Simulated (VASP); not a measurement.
Write the native input for VASP 6.6.1 that does the following.

* Task: single point
* Functional: PBE
* Dispersion: D3(BJ)
* Potentials or basis: VASP PAW PBE potentials, release 64 (Hf_pv, N)
* Cutoff: 520 eV
* k mesh: 4 × 6 × 1
* Occupations: gaussian, width 0.1 eV
* Spin: no spin polarisation
* Dipole correction: yes
* Further INCAR settings: ALGO = Normal; EDIFF = 1e-07; NBANDS = 56

The structure of Hf4N lies in POSCAR:

```
Hf4N
1.0
    6.3423521406      0.0000000000      0.0000000000
    0.0000000000      5.0167614026      0.0000000000
    0.0000000000      0.0000000000     22.1665201410
Hf N
8 2
Direct
    0.0000000000      0.7500000000      0.1804523206
    0.5000000000      0.7500000000      0.1804523206
    0.2500000000      0.2500000000      0.2217506242
    0.7500000000      0.2500000000      0.2217506242
    0.2500000000      0.7500000000      0.2964821324
    0.7500000000      0.7500000000      0.2964821324
    0.0000000000      0.2500000000      0.3368377216
    0.5000000000      0.2500000000      0.3368377216
    0.1250000000      0.7500000000      0.4992448102
    0.1250000000      0.7500000000      0.5488691984
```

The input as run:

INCAR

```
  PREC = Accurate
  ENCUT = 520
  EDIFF = 1E-7
  ISMEAR = 0
  SIGMA = 0.1
  LREAL = F
  LASPH = T
  NELM = 80
  ALGO = Normal
  ISIF = 2
  LWAVE = F
  LCHARG = F
  LDIPOL = T
  IDIPOL = 3
  DIPOL = 0.5 0.5 0.312
  GGA = PE
  IVDW = 12
  NBANDS = 56
```

KPOINTS

```
Automatic mesh
0
Gamma
  4 6 1
```

Potentials or basis: VASP PAW PBE potentials, release 64 (Hf_pv, N).

Run with:

```bash
$ cat potpaw_PBE.64/Hf_pv/POTCAR potpaw_PBE.64/N/POTCAR > POTCAR
$ mpirun -np 1 vasp_std > vasp.out
```

It gave:

| Quantity | Value |
| --- | --- |
| Largest force | 2.194 eV/Å |
| Band gap on the k mesh | zero (bands 45 and 46 overlap by 0.45 eV) |
| Dispersion energy per atom | -0.208 eV |

Caveat: the standard files for N, O and F lose accuracy on very short bonds; spin-orbit coupling is left out, which moves the levels of the heavy elements.

Wall time 15 min on 1 thread of Intel(R) Xeon(R) 6975P-C (Granite Rapids), with other jobs on the host, peak memory 0.87 GiB.
